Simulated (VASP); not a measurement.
# PbO (P6_3mc) in VASP: a series of runs, part 2 of 2

VASP 6.6.1. Earlier steps stand in the parts before.

## 4. Single point, LDA

File INCAR:

```
SYSTEM = PbO
PREC = Accurate
ENCUT = 520
EDIFF = 1E-7
ISMEAR = 0
SIGMA = 0.01
LREAL = .FALSE.
LASPH = .TRUE.
NELM = 80
ALGO = Normal
ISIF = 2
LWAVE = .FALSE.
LCHARG = .TRUE.
GGA = CA
LELF = .TRUE.
LVHAR = .TRUE.
NBANDS = 28
```

File KPOINTS:

```
regular mesh
0
G
  12 12 4
  0 0 0
```

File POSCAR:

```
PbO
1.0
    4.1968627715      0.0000000000      0.0000000000
   -2.0984313858      3.6345897763      0.0000000000
    0.0000000000      0.0000000000      5.6222891698
Pb O
2 2
Direct
    0.3333333333      0.6666666667     -0.0195315528
    0.6666666667      0.3333333333      0.4804684472
    0.3333333333      0.6666666667      0.3945315528
    0.6666666667      0.3333333333      0.8945315528
```

Potentials or basis: VASP PAW LDA potentials, release 64 (Pb_d, O).

Run with:

```bash
$ cat potpaw_LDA.64/Pb_d/POTCAR potpaw_LDA.64/O/POTCAR > POTCAR
$ mpirun -np 1 vasp_std > vasp.out
```

OUTCAR:

```text
SYSTEM = PbO
   PREC = Accurate
   ENCUT = 520
   EDIFF = 1E-7
   ISMEAR = 0
   LREAL = .FALSE.
   LASPH = .TRUE.
   NELM = 80
   ISIF = 2
   GGA = CA

 ion  position               nearest neighbor table
   1  0.333  0.667  0.980-   3 2.33   4 2.47   4 2.47   4 2.47   2 3.71   2 3.71   2 3.71   2 3.71
                             2 3.71   2 3.71
   2  0.667  0.333  0.480-   4 2.33   3 2.47   3 2.47   3 2.47   1 3.71   1 3.71   1 3.71   1 3.71
                             1 3.71   1 3.71
   3  0.333  0.667  0.395-   1 2.33   2 2.47   2 2.47   2 2.47
   4  0.667  0.333  0.895-   2 2.33   1 2.47   1 2.47   1 2.47

  LATTYP: Found a hexagonal cell.
 ALAT       =     4.1968627715
 C/A-ratio  =     1.3396409356

  Lattice vectors:

 A1 = (   4.1968627715,   0.0000000000,   0.0000000000)
 A2 = (  -2.0984313858,   3.6345897763,   0.0000000000)
 A3 = (   0.0000000000,   0.0000000000,   5.6222891698)

Analysis of symmetry for initial positions (statically):
=====================================================================
 Subroutine PRICEL returns:
 Original cell was already a primitive cell.

 Routine SETGRP: Setting up the symmetry group for a
 hexagonal supercell.

 Subroutine GETGRP returns: Found 12 space group operations
 (whereof  6 operations were pure point group operations)
 out of a pool of 24 trial point group operations.

The static configuration has the point symmetry C_3v.
 The point group associated with its full space group is C_6v.

Analysis of symmetry for dynamics (positions and initial velocities):
=====================================================================
 Subroutine PRICEL returns:
 Original cell was already a primitive cell.

 Routine SETGRP: Setting up the symmetry group for a
 hexagonal supercell.

 Subroutine GETGRP returns: Found 12 space group operations
 (whereof  6 operations were pure point group operations)
 out of a pool of 24 trial point group operations.

[... 119 lines left out ...]
   EFERMI =   0.00;   METHOD = LEGACY
   ISMEAR =     0;   SIGMA  =   0.01  broadening in eV -4-tet -1-fermi 0-gaus
   EFERMI_NEDOS =   21; number of points for ismear=-14 and -15
   IALGO  =     38    algorithm
   IMIX   =      4    mixing-type and parameters
     AMIX     =   0.40;   BMIX     =  1.00
     AMIX_MAG =   1.60;   BMIX_MAG =  1.00
  volume/ion in A,a.u.               =      21.44       144.69
  Fermi-wavevector in a.u.,A,eV,Ry     =   1.269591  2.399178 21.930692  1.611860
  Thomas-Fermi vector in A             =   2.402624
   LORBIT       =      0    0 simple, 1 ext, 2 COOP (PROOUT), +10 PAW based schemes
   GGA     = CA    functional components
   LHFCALC =     F    Hartree Fock is set to
   AEXX    =    0.0000 exact exchange contribution
   IVDW    =     0    specifies the selected vdW correction
   LEPSILON=     F    determine dielectric tensor
   LRPA    =     F    only Hartree local field effects (RPA)
 non-spin polarized calculation
 Gauss-broadening in eV      SIGMA  =   0.01
  energy-cutoff  :      520.00
  volume of cell :       85.76
 maximum number of plane-waves:      2360
 NGX is ok and might be reduce to    32

 number of electron      39.9999994 magnetization

 Free energy of the ion-electron system (eV)
  ---------------------------------------------------
  ext. energy  EPLUGINS =         0.00000000
  ---------------------------------------------------
  free energy    TOTEN  =       -23.51551650 eV

  energy without entropy =      -23.51551650  energy(sigma->0) =      -23.51551650

 E-fermi :   4.4093     XC(G=0):  -9.9255

 val. band max:        4.2837113423   @ k =   0.3333   0.3333   0.5000
 cond. band min:       6.0952478490   @ k =   0.5000   0.0000   0.5000
 fundamental gap:      1.8115365067
 Fermi energy:         4.4093315516

 k-point     1 :       0.0000    0.0000    0.0000
  band No.  band energies     occupation
      1     -13.2467      2.00000
      2     -13.0046      2.00000
      3     -11.7431      2.00000
      4     -11.7431      2.00000
      5     -11.7081      2.00000
      6     -11.7081      2.00000
[... 733 lines left out ...]
     27      12.4661      0.00000
     28      14.7130      0.00000

 [... further k-points ...]
[... 5 lines left out ...]
  --------------------------------------------------------------------------------------
  -------------------------------------------------------------------------------------
  Total       -1.8635105     -1.8635105     -1.6108558      0.0000000     -0.0000000      0.0000000
  in kB      -34.8136107    -34.8136107    -30.0935831      0.0000000     -0.0000000      0.0000000
  external PRESSURE =     -33.2402682 kB  Pullay stress =       0.0000000 kB

 VOLUME and BASIS-vectors are now :
 -----------------------------------------------------------------------------
  energy-cutoff  :      520.00
  volume of cell :       85.76
      direct lattice vectors                 reciprocal lattice vectors
     4.196862772  0.000000000  0.000000000     0.238273218  0.137567107  0.000000000
    -2.098431386  3.634589776  0.000000000     0.000000000  0.275134214  0.000000000
     0.000000000  0.000000000  5.622289170     0.000000000  0.000000000  0.177863495

 POSITION                                       TOTAL-FORCE (eV/Angst)
 -----------------------------------------------------------------------------------
     -0.00000      2.42306      5.51248        -0.000000     -0.000000      0.019280
      2.09843      1.21153      2.70133        -0.000000     -0.000000      0.019280
     -0.00000      2.42306      2.21817         0.000000      0.000000     -0.019280
      2.09843      1.21153      5.02932         0.000000      0.000000     -0.019280
 -----------------------------------------------------------------------------------
    total drift:                               -0.000000      0.000000      0.000155

  FREE ENERGIE OF THE ION-ELECTRON SYSTEM (eV)
  ---------------------------------------------------
  free  energy   TOTEN  =       -23.5155164961 eV

  energy  without entropy=      -23.5155164961  energy(sigma->0) =      -23.51551650
```

OSZICAR:

```text
N       E                     dE             d eps       ncg     rms          rms(c)
DAV:   1     0.474937442235E+03    0.47494E+03   -0.19997E+04  3192   0.167E+03
DAV:   2     0.375781892164E+02   -0.43736E+03   -0.41990E+03  3260   0.444E+02
DAV:   3    -0.250385168398E+02   -0.62617E+02   -0.60869E+02  4060   0.183E+02
DAV:   4    -0.280181127586E+02   -0.29796E+01   -0.29702E+01  3760   0.423E+01
DAV:   5    -0.281082282742E+02   -0.90116E-01   -0.90103E-01  3752   0.776E+00    0.122E+01
DAV:   6    -0.241781500686E+02    0.39301E+01   -0.26214E+01  4876   0.363E+01    0.728E+00
DAV:   7    -0.235918130459E+02    0.58634E+00   -0.45343E+00  4196   0.151E+01    0.231E+00
DAV:   8    -0.235299476001E+02    0.61865E-01   -0.89081E-01  3276   0.620E+00    0.113E+00
DAV:   9    -0.235155250816E+02    0.14423E-01   -0.47115E-02  4060   0.152E+00    0.315E-01
DAV:  10    -0.235159013766E+02   -0.37630E-03   -0.76658E-03  3524   0.520E-01    0.176E-01
DAV:  11    -0.235155170790E+02    0.38430E-03   -0.11582E-03  4032   0.234E-01    0.365E-02
DAV:  12    -0.235155207820E+02   -0.37030E-05   -0.67942E-05  3676   0.509E-02    0.175E-02
DAV:  13    -0.235155165217E+02    0.42603E-05   -0.16222E-05  4024   0.313E-02    0.269E-03
DAV:  14    -0.235155165976E+02   -0.75973E-07   -0.12527E-06  4360   0.127E-02    0.238E-03
DAV:  15    -0.235155164939E+02    0.10372E-06   -0.57462E-07  2932   0.609E-03    0.309E-04
DAV:  16    -0.235155164961E+02   -0.22064E-08   -0.65492E-08  1876   0.204E-03
   1 F= -.23515516E+02 E0= -.23515516E+02  d E =-.114682E-72
```

Run time: 96 s. Hardware: 1 thread of Intel Xeon Platinum 8259CL at 2.50GHz (Skylake/Cascade Lake), shared host; peak memory 0.24 GiB.

What came out:

* Free energy: -23.5155 eV
* Pressure: -3.3 GPa
* Largest force: 0.019 eV/Å
* Band gap on the k mesh: 1.81 eV (least direct gap 2.01 eV)

Forces in eV/Å, atoms in the order of the input:
```
Pb   0.000  0.000  0.019
Pb   0.000  0.000  0.019
O    0.000  0.000 -0.019
O    0.000  0.000 -0.019
```

Stress tensor (GPa, compression positive):
```
-3.48  0.00  0.00
 0.00 -3.48  0.00
 0.00  0.00 -3.01
```

Caveat: the cell stands under tension; the structure was generated, so it needn't be the stable form of PbO; spin-orbit coupling is left out, which moves the levels of the heavy elements.

## 5. Single point, PBE

This run uses another cell than the first one, of 22.35 Å³/atom.

File INCAR:

```
SYSTEM = PbO
PREC     = Accurate       ! precision mode
ENCUT    = 520            ! plane-wave cutoff, eV
EDIFF    = 1E-7           ! SCF threshold, eV
ISMEAR   = -1             ! smearing method
SIGMA    = 0.02           ! smearing width, eV
LREAL    = .False.        ! projectors in reciprocal space
LASPH    = .True.         ! aspherical terms in the spheres
NELM     = 80             ! most SCF steps
ALGO     = Normal         ! electronic algorithm
ISIF     = 2              ! what is computed and relaxed
LWAVE    = .False.        ! write WAVECAR
LCHARG   = .True.         ! write CHGCAR
GGA      = PE             ! functional
LELF     = .True.         ! ELF
LVHAR    = .True.       
NBANDS   = 28             ! bands
```

File KPOINTS:

```
regular mesh
0
Gamma
  12 12 4
  0 0 0
```

File POSCAR:

```
PbO
1.0
    4.1983844624      0.0000000000      0.0000000000
   -2.0991922312      3.6359075993      0.0000000000
    0.0000000000      0.0000000000      5.8555812354
Pb O
2 2
Direct
    0.3333333333      0.6666666667     -0.0141857210
    0.6666666667      0.3333333333      0.4858142790
    0.3333333333      0.6666666667      0.3891857210
    0.6666666667      0.3333333333      0.8891857210
```

Potentials or basis: VASP PAW PBE potentials, release 64 (Pb_d, O).

Run with:

```bash
$ cat potpaw_PBE.64/Pb_d/POTCAR potpaw_PBE.64/O/POTCAR > POTCAR
$ mpirun -np 1 vasp_std > vasp.out
```

OUTCAR:

```text
SYSTEM = PbO
   PREC = Accurate
   ENCUT = 520
   EDIFF = 1E-7
   ISMEAR = -1
   LREAL = .False.
   LASPH = .True.
   NELM = 80
   ISIF = 2
   GGA = PE

 ion  position               nearest neighbor table
   1  0.333  0.667  0.986-   3 2.36   4 2.49   4 2.49   4 2.49   2 3.80   2 3.80   2 3.80   2 3.80
                             2 3.80   2 3.80
   2  0.667  0.333  0.486-   4 2.36   3 2.49   3 2.49   3 2.49   1 3.80   1 3.80   1 3.80   1 3.80
                             1 3.80   1 3.80
   3  0.333  0.667  0.389-   1 2.36   2 2.49   2 2.49   2 2.49
   4  0.667  0.333  0.889-   2 2.36   1 2.49   1 2.49   1 2.49

  LATTYP: Found a hexagonal cell.
 ALAT       =     4.1983844624
 C/A-ratio  =     1.3947224910

  Lattice vectors:

 A1 = (   4.1983844624,   0.0000000000,   0.0000000000)
 A2 = (  -2.0991922312,   3.6359075993,   0.0000000000)
 A3 = (   0.0000000000,   0.0000000000,   5.8555812354)

Analysis of symmetry for initial positions (statically):
=====================================================================
 Subroutine PRICEL returns:
 Original cell was already a primitive cell.

 Routine SETGRP: Setting up the symmetry group for a
[... 168 lines left out ...]
  ext. energy  EPLUGINS =         0.00000000
  ---------------------------------------------------
  free energy    TOTEN  =       -20.89022523 eV

  energy without entropy =      -20.89022523  energy(sigma->0) =      -20.89022523

 E-fermi :   4.5596     XC(G=0):  -9.2388

 val. band max:        4.1437453173   @ k =   0.3333   0.2500   0.2500
 cond. band min:       6.1224701576   @ k =   0.5000  -0.0000   0.5000
 fundamental gap:      1.9787248402
 Fermi energy:         4.5595708200

 k-point     1 :       0.0000    0.0000    0.0000
  band No.  band energies     occupation
      1     -13.3270      2.00000
      2     -13.1042      2.00000
      3     -11.8838      2.00000
      4     -11.8838      2.00000
      5     -11.8589      2.00000
      6     -11.8589      2.00000
[... 733 lines left out ...]
     27      12.3638      0.00000
     28      14.5152      0.00000

 [... further k-points ...]
[... 5 lines left out ...]
  --------------------------------------------------------------------------------------
  -------------------------------------------------------------------------------------
  Total       -0.0209049     -0.0209049      0.0028261     -0.0000000      0.0000000     -0.0000000
  in kB       -0.3747087     -0.3747087      0.0506561     -0.0000000      0.0000000     -0.0000000
  external PRESSURE =      -0.2329204 kB  Pullay stress =       0.0000000 kB

 VOLUME and BASIS-vectors are now :
 -----------------------------------------------------------------------------
  energy-cutoff  :      520.00
  volume of cell :       89.39
      direct lattice vectors                 reciprocal lattice vectors
     4.198384462  0.000000000  0.000000000     0.238186857  0.137517246  0.000000000
    -2.099192231  3.635907599  0.000000000     0.000000000  0.275034492  0.000000000
     0.000000000  0.000000000  5.855581235     0.000000000  0.000000000  0.170777240

 POSITION                                       TOTAL-FORCE (eV/Angst)
 -----------------------------------------------------------------------------------
     -0.00000      2.42394      5.77252        -0.000000     -0.000000     -0.011516
      2.09919      1.21197      2.84472         0.000000     -0.000000     -0.011516
     -0.00000      2.42394      2.27891         0.000000     -0.000000      0.011516
      2.09919      1.21197      5.20670        -0.000000      0.000000      0.011516
 -----------------------------------------------------------------------------------
    total drift:                               -0.000001     -0.000000      0.000900

  FREE ENERGIE OF THE ION-ELECTRON SYSTEM (eV)
  ---------------------------------------------------
  free  energy   TOTEN  =       -20.8902252349 eV

  energy  without entropy=      -20.8902252349  energy(sigma->0) =      -20.89022523
```

stdout:

```text
POSCAR found type information on POSCAR PbO
 POSCAR found :  2 types and       4 ions
 scaLAPACK will be used
 LDA part: xc-table for (Slater+PW92), standard interpolation
 POSCAR, INCAR and KPOINTS ok, starting setup
 FFT: planning ... GRIDC
 FFT: planning ... GRID_SOFT
 FFT: planning ... GRID
 WAVECAR not read
 entering main loop
```

Wall time 3.1 min (1 thread of Intel Xeon Platinum 8259CL at 2.50GHz (Skylake/Cascade Lake), shared host); peak memory 0.28 GiB.

What came out:

```
Free energy            : -20.8902 eV
Pressure               : 0.0 GPa
Largest force          : 0.012 eV/Å
Band gap on the k mesh : 1.98 eV (least direct gap 2.30 eV)
```

Forces on the atoms (eV/Å):
```
Pb   0.000  0.000 -0.012
Pb   0.000  0.000 -0.012
O    0.000  0.000  0.012
O    0.000  0.000  0.012
```

Levels at points of the mesh, in eV from the valence-band top:
```
           k point  band 18  band 19  band 20  band 21  band 22  band 23
(0.00, 0.00, 0.00)    -1.95    -1.95    -1.92     3.61     4.78     4.78
(0.50, 0.00, 0.00)    -2.33    -0.87    -0.55     2.23     3.27     4.68
(0.00, 0.00, 0.50)    -2.27    -1.56    -1.56     3.54     3.54     4.93
(0.50, 0.00, 0.50)    -2.53    -0.66    -0.66     1.98     1.98     4.86
```

Caveat: the structure was generated, so it needn't be the stable form of PbO; spin-orbit coupling is left out, which moves the levels of the heavy elements. A k mesh can miss the band edges.

## 6. Relaxation of cell and atoms, PBEsol

This run uses another cell than the first one, of 22.35 Å³/atom.

File INCAR:

```
SYSTEM = PbO
PREC = Accurate
ENCUT = 600
EDIFF = 1E-6
ISMEAR = -1
SIGMA = 0.02
LREAL = .FALSE.
LASPH = .TRUE.
NELM = 100
ALGO = Normal
ISIF = 3
LWAVE = .FALSE.
LCHARG = .FALSE.
GGA = PS
IBRION = 2
NSW = 80
EDIFFG = -0.005
```

File KPOINTS:

```
regular mesh
0
G
  6 6 4
  0 0 0
```

POSCAR is that of step 5.

Potentials or basis: VASP PAW PBE potentials, release 64 (Pb_d, O).

Run with:

```bash
$ cat potpaw_PBE.64/Pb_d/POTCAR potpaw_PBE.64/O/POTCAR > POTCAR
$ mpirun -np 1 vasp_std > vasp.out
```

It took 8.3 min on 1 thread of Intel Xeon Platinum 8259CL at 2.50GHz (Skylake/Cascade Lake), shared host; peak memory 0.27 GiB.

The run converged. Its results:

```yaml
Free_energy: -22.1486 eV
Relaxed_volume: 21.06 Å³/atom
Relaxed_cell: a = 4.171 Å, b = 4.171 Å, c = 5.592 Å, α = 90.00°, β = 90.00°, γ = 120.00°
Space_group_after_relaxing_to_0.1_Å: P6_3mc (No. 186)
Energy_gained_by_relaxing: 12.9 meV/atom
Ionic_steps: 15
Pressure_after_relaxing: 0.0 GPa
Band_gap_on_the_k_mesh: 1.78 eV (least direct gap 1.96 eV)
```

The path:
```csv
step,energy change (eV),largest force (eV/Å),pressure (GPa),volume (Å³)
1,0.0000,0.0505,-3.20,89.39
2,-0.0378,0.1455,1.32,83.73
3,-0.0439,0.0889,-0.02,85.20
4,-0.0451,0.0568,-0.03,85.09
5,-0.0458,0.0088,0.02,84.91
6,-0.0469,0.0087,-0.02,84.86
7,-0.0495,0.0099,-0.08,84.71
8,-0.0511,0.0204,-0.11,84.36
9,-0.0512,0.0175,-0.09,84.46
10,-0.0513,0.0002,0.18,83.96
11,-0.0514,0.0077,0.08,84.17
12,-0.0514,0.0086,0.06,84.19
13,-0.0513,0.0154,-0.09,84.31
14,-0.0514,0.0010,-0.02,84.23
15,-0.0514,0.0018,-0.01,84.23
```

Final structure:
```
CELL_PARAMETERS angstrom
4.17056 0.00000 0.00000
-2.08528 3.61181 0.00000
0.00000 0.00000 5.59151
ATOMIC_POSITIONS crystal
Pb 0.33333 0.66667 0.97833
Pb 0.66667 0.33333 0.47833
O 0.33333 0.66667 0.39667
O 0.66667 0.33333 0.89667
```

Levels at points of the mesh, in eV from the valence-band top:
```csv
k point,band 18,band 19,band 20,band 21,band 22,band 23
"(0.00, 0.00, 0.00)",-2.28,-2.28,-2.25,3.73,4.63,4.63
"(0.50, 0.00, 0.00)",-2.70,-1.04,-0.89,2.05,3.42,4.75
"(0.00, 0.00, 0.50)",-2.65,-1.66,-1.66,3.50,3.50,4.74
"(0.50, 0.00, 0.50)",-2.75,-0.71,-0.71,1.78,1.78,4.70
```

Caveat: the structure was generated, so it needn't be the stable form of PbO; the PAW data sets were made with another functional, which shifts forces and pressure a little; spin-orbit coupling is left out, which moves the levels of the heavy elements. A k mesh can miss the band edges.

## 7. Overview

```tsv
task	level	potentials or basis	cell	k mesh	cutoff (eV)	smearing	gap on the mesh (eV)	pressure (GPa)	largest force (eV/Å)
single point	r2SCAN	VASP PAW PBE potentials, release 64 (Pb_d, O)	a = 4.197, b = 4.197, c = 5.622 Å, angles 90.0, 90.0, 120.0°, 4 atoms, atomic positions A	6 × 6 × 4	520	fermi-dirac 0.02 eV	2.04	0.3	0.04
single point	PBE	VASP PAW PBE potentials, release 64 (Pb_d, O)	a = 4.197, b = 4.197, c = 5.622 Å, angles 90.0, 90.0, 120.0°, 4 atoms, atomic positions A	12 × 12 × 4	520	fermi-dirac 0.02 eV	1.88	2.4	0.11
single point	LDA	VASP PAW LDA potentials, release 64 (Pb_d, O)	a = 4.197, b = 4.197, c = 5.622 Å, angles 90.0, 90.0, 120.0°, 4 atoms, atomic positions A	12 × 12 × 4	520	gaussian 0.01 eV	1.81	-3.3	0.02
single point	PBE	VASP PAW PBE potentials, release 64 (Pb_d, O)	a = 4.198, b = 4.198, c = 5.856 Å, angles 90.0, 90.0, 120.0°, 4 atoms, atomic positions B	12 × 12 × 4	520	fermi-dirac 0.02 eV	1.98	0.0	0.01
relaxation of cell and atoms	PBEsol	VASP PAW PBE potentials, release 64 (Pb_d, O)	relaxed from a = 4.198, b = 4.198, c = 5.856 Å, angles 90.0, 90.0, 120.0°, 4 atoms, atomic positions B	6 × 6 × 4	600	fermi-dirac 0.02 eV	1.78	0.0	-
```

Alike in all rows: no spin polarisation.

Caveats: the structure was generated, so it needn't be the stable form of PbO; spin-orbit coupling is left out, which moves the levels of the heavy elements; the PAW data sets were made with another functional, which shifts forces and pressure a little (at least some runs); the cell stands under tension (at least some runs).

Absolute energies hang on the potentials; compare differences alone.
